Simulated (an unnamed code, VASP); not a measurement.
## One calculation of MgFeCl2, two programs

```xyz
4
Lattice="2.0288 1.1713 4.9236 -2.0288 1.1713 4.9236 0.0000 -2.3426 4.9236" Properties=species:S:1:pos:R:3 pbc="T T T"
Mg    0.0000    0.0000    0.0000
Fe    0.0000    0.0000    7.3854
Cl    0.0000    0.0000   11.2177
Cl    0.0000    0.0000    3.5531
```

Alike in both runs: functional PBE; k mesh 6 × 6 × 6; occupations gaussian, width 0.1 eV; collinear spin.

The unnamed code relaxed the structure, and its values are those at the end. VASP's run is a single point on that final structure, the one shown.

```csv
,VASP,unnamed code
version,VASP 6.6.1,unnamed code
potentials or method,"VASP PAW PBE potentials, release 64 (Mg, Fe, Cl), cutoff 600 eV","scalar-relativistic, plane waves, PAW"
valence electrons in the cell,24,40
```

The unnamed code gave:

| Property | Result |
| --- | --- |
| gap on the k mesh at the Fermi level (eV) | none |
| pressure (GPa) | -0.1 |
| rms of the force components (eV/Å) | 0.005 |
| net moment per atom (μB) | 0.54 |
| size of the moment on the site where the two differ most (μB) | 0.07 |

Q: What did VASP give for the same quantities?

A: gap on the k mesh at the Fermi level (eV): none; pressure (GPa): 0.0; rms of the force components (eV/Å): 0.011; net moment per atom (μB): 0.54; size of the moment on the site where the two differ most (μB): 0.05.

Site moments also hang on the region over which each program counts them. A gap of «none» marks a metal or a gap that the smearing closes. VASP's potentials hold 24 valence electrons a cell and the unnamed code's 40, so a difference there can come from the potentials and not from the codes.

How long it took:

- unnamed code: 158 s of wall time on 1 thread of an Intel Xeon at 2.5 GHz (Skylake/Cascade Lake), started by `dft run input.yaml --threads 1 --pin off --max-ram 2560MiB --backend cpu --events-out ev --progress --plain --runs-dir out`.

Each time is that of a single run on a shared host, so it is rough. The unnamed code's time covers its whole relaxation, of 11 steps. The unnamed code was a development build.
